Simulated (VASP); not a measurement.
Input of a VASP 6.6.1 run:

File POSCAR:

```
ZrS2
1.0
    3.5777665958      0.0000000000      0.0000000000
   -1.7888832979      3.0984367608      0.0000000000
    0.0000000000      0.0000000000     30.9315500032
Zr S
1 2
Direct
    0.3333333333      0.6666666667      0.2909650502
    0.6666666667      0.3333333333      0.3414957926
    0.6666666667      0.3333333333      0.2404343078
```

Contents of INCAR.step1:

```
ALGO = Normal
DIPOL = 0.5 0.5 0.291
EDIFF = 1E-5
ENCUT = 440
GGA = PE
GGA_COMPAT = False
IDIPOL = 3
ISMEAR = 0
LASPH = True
LCHARG = False
LDIPOL = True
LREAL = False
LWAVE = True
NBANDS = 19
NELM = 120
NELMDL = -8
PREC = Accurate
SIGMA = 0.01
```

File INCAR.step2:

```
ALGO = Normal
DIPOL = 0.5 0.5 0.291
EDIFF = 1E-6
ENCUT = 440
GGA_COMPAT = False
IDIPOL = 3
ISIF = 2
ISMEAR = 0
ISTART = 1
LASPH = True
LCHARG = False
LDIPOL = True
LMIXTAU = True
LREAL = False
LWAVE = False
METAGGA = R2SCAN
NBANDS = 19
NELM = 120
PREC = Accurate
SIGMA = 0.01
```

The input KPOINTS:

```
k-points
0
Gamma
  6 6 1
```

Potentials or basis: VASP PAW PBE potentials, release 64 (Zr_sv, S).

Run with:

```console
$ cat potpaw_PBE.64/Zr_sv/POTCAR potpaw_PBE.64/S/POTCAR > POTCAR
$ cp INCAR.step1 INCAR
$ mpirun -np 1 vasp_std > vasp.out
$ cp INCAR.step2 INCAR
$ mpirun -np 1 vasp_std > vasp.out
```

Task: What does it give for the band gap on the k mesh?

Result: 1.38 eV (least direct gap 1.53 eV).

Task: Estimate the largest force.

Result: 0.011 eV/Å.

Forces on the atoms (eV/Å):
```
Zr   0.000  0.000  0.000
S    0.000  0.000 -0.011
S    0.000  0.000  0.011
```

Caveat: the PAW data sets were made with another functional, which shifts forces and pressure a little.

Cost: the r2SCAN single point behind this (3 atoms in its input) took 2.7 min on one MPI rank of Intel Xeon Platinum 8488C (Sapphire Rapids). The host was shared with other jobs.
